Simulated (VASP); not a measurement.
Here is a VASP 6.6.1 calculation.

INCAR

```
SYSTEM = RbCl
PREC     = Accurate       ! precision mode
ENCUT    = 500            ! plane-wave cutoff, eV
EDIFF    = 1E-6           ! SCF threshold, eV
ISMEAR   = -1             ! smearing method
SIGMA    = 0.05           ! smearing width, eV
LREAL    = .FALSE.        ! projectors in reciprocal space
LASPH    = .TRUE.         ! aspherical terms in the spheres
NELM     = 120            ! most SCF steps
ALGO     = Normal         ! electronic algorithm
ISIF     = 2              ! what is computed and relaxed
LWAVE    = .FALSE.        ! write WAVECAR
LCHARG   = .TRUE.         ! write CHGCAR
GGA      = PS             ! functional
LELF     = .TRUE.         ! ELF
LVHAR    = .TRUE.       
NBANDS   = 15             ! bands
GGA_COMPAT= .FALSE.
```

File KPOINTS:

```
regular mesh
0
G
  7 7 7
  0 0 0
```

The input POSCAR:

```
RbCl
1.0
    0.0000000000      3.2297513325      3.2297513325
    3.2297513325      0.0000000000      3.2297513325
    3.2297513325      3.2297513325      0.0000000000
Rb Cl
1 1
Direct
    0.0000000000      0.0000000000      0.0000000000
    0.5000000000      0.5000000000      0.5000000000
```

Potentials or basis: VASP PAW PBE potentials, release 64 (Rb_sv, Cl).

The run is started by

```sh
$ cat potpaw_PBE.64/Rb_sv/POTCAR potpaw_PBE.64/Cl/POTCAR > POTCAR
$ mpirun -np 1 vasp_std > vasp.out
```

(1) Estimate the band gap on the k mesh.

(2) What does it give for the pressure?

Results:

(1) 5.01 eV, direct.

(2) 0.7 GPa.

Caveat: the PAW data sets were made with another functional, which shifts forces and pressure a little.

The PBEsol single point behind this (2 atoms in its input) took 15 s of wall time on one MPI rank of AMD EPYC 9R45 (Zen 5). The host was shared with other jobs, which can slow a run.
